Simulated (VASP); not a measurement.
Wanted: the native input for a VASP 6.6.1 run.

```yaml
Task: single point
Functional: BLYP
Potentials_or_basis: VASP PAW PBE potentials, release 64 (Cr_pv)
Cutoff: 500 eV
k_mesh: 17 × 17 × 17
Occupations: fermi-dirac, width 0.1 eV
Spin: no spin polarisation
Dipole_correction: no
Further_INCAR_settings: ALGO = Normal; EDIFF = 1e-06; NBANDS = 12
```

The structure of Cr lies in POSCAR:

```
Cr
1.0
    0.0000000000      1.9019364486      1.9019364486
    1.9019364486      0.0000000000      1.9019364486
    1.9019364486      1.9019364486      0.0000000000
Cr
1
Direct
    0.0000000000      0.0000000000      0.0000000000
```

This isn't the form of Cr at room conditions, which is bcc.

The input as run:

INCAR

```
PREC = Accurate ; ENCUT = 500
EDIFF = 1E-6 ; ISMEAR = -1
SIGMA = 0.1 ; LREAL = F
LASPH = T ; NELM = 120
ALGO = Normal ; ISIF = 2
LWAVE = F ; LCHARG = F
GGA = B5 ; ALDAX = 1.0
AGGAX = 1.0 ; AGGAC = 1.0
ALDAC = 0.0 ; NBANDS = 12
GGA_COMPAT = F
```

KPOINTS

```
regular mesh
0
Gamma
  17 17 17
```

Potentials or basis: VASP PAW PBE potentials, release 64 (Cr_pv).

The run is started by

```sh
$ cat potpaw_PBE.64/Cr_pv/POTCAR > POTCAR
$ mpirun -np 1 vasp_std > vasp.out
```

It gave:

```yaml
Pressure: -19.2 GPa
Band_gap_on_the_k_mesh: zero (bands 6 and 7 overlap by 2.39 eV)
```

Caveat: the cell stands under tension; an empty level that is flat over the whole mesh can mark a ghost state of the potentials, or a narrow d or f band; the PAW data sets were made with another functional, which shifts forces and pressure a little; the run has no spin polarisation.

Run time: 48 s on 1 thread of Intel Xeon 8259CL (shared host), peak memory 0.14 GiB.
